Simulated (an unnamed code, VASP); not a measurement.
# Ta2N in VASP and in the unnamed code

```
Ta N
1.0
     5.29657    0.00000    0.00000
    -2.64829    4.58697    0.00000
     0.00000    0.00000    4.93918
Ta N
6 3
Direct
  0.66636 0.66636 0.75362
  0.00000 0.33364 0.75362
  0.33364 0.00000 0.75362
  0.33364 0.33364 0.24638
  0.00000 0.66636 0.24638
  0.66636 0.00000 0.24638
  0.66667 0.33333 0.50000
  0.33333 0.66667 0.50000
  0.00000 0.00000 0.00000
```

Alike in both runs: task single point; functional r2SCAN; k mesh 6 × 6 × 4; occupations gaussian, width 0.1 eV; no spin polarisation.

|  | VASP | unnamed code |
| --- | --- | --- |
| version | VASP 6.6.1 | unnamed code |
| potentials or method | VASP PAW PBE potentials, release 64 (Ta_sv_GW, N) | scalar-relativistic, plane waves, PAW |
| plane-wave cutoff (eV) | 770 | 500 |
| valence electrons in the cell | 93 | 93 |

|  | VASP | unnamed code | unnamed code less VASP |
| --- | --- | --- | --- |
| gap on the k mesh at the Fermi level (eV) | none | none | - |
| pressure (GPa) | -1.5 | -1.3 | +0.18 |
| traceless stress, the component that is largest in VASP (GPa) | -0.36 | -0.33 | +0.030 |
| rms of the force components (eV/Å) | 0.014 | 0.013 | -0.0006 |

VASP's potentials were made for PBE, not for r2SCAN. Atom by atom the forces differ by 0.007 eV/Å (rms over components). A gap of «none» marks a metal or a gap that the smearing closes.

Neither program's run includes spin-orbit coupling.

Run times:

- unnamed code: 11 s of wall time on 1 thread of an Intel Xeon 6975P-C (Granite Rapids), started by `dft run input.yaml --threads 1 --pin off --max-ram 2560MiB --backend cpu --events-out ev --progress --plain --runs-dir out`.

Each run was timed once on a shared host, so it is rough. A time includes anything else that the run computed. The unnamed code was a development build.
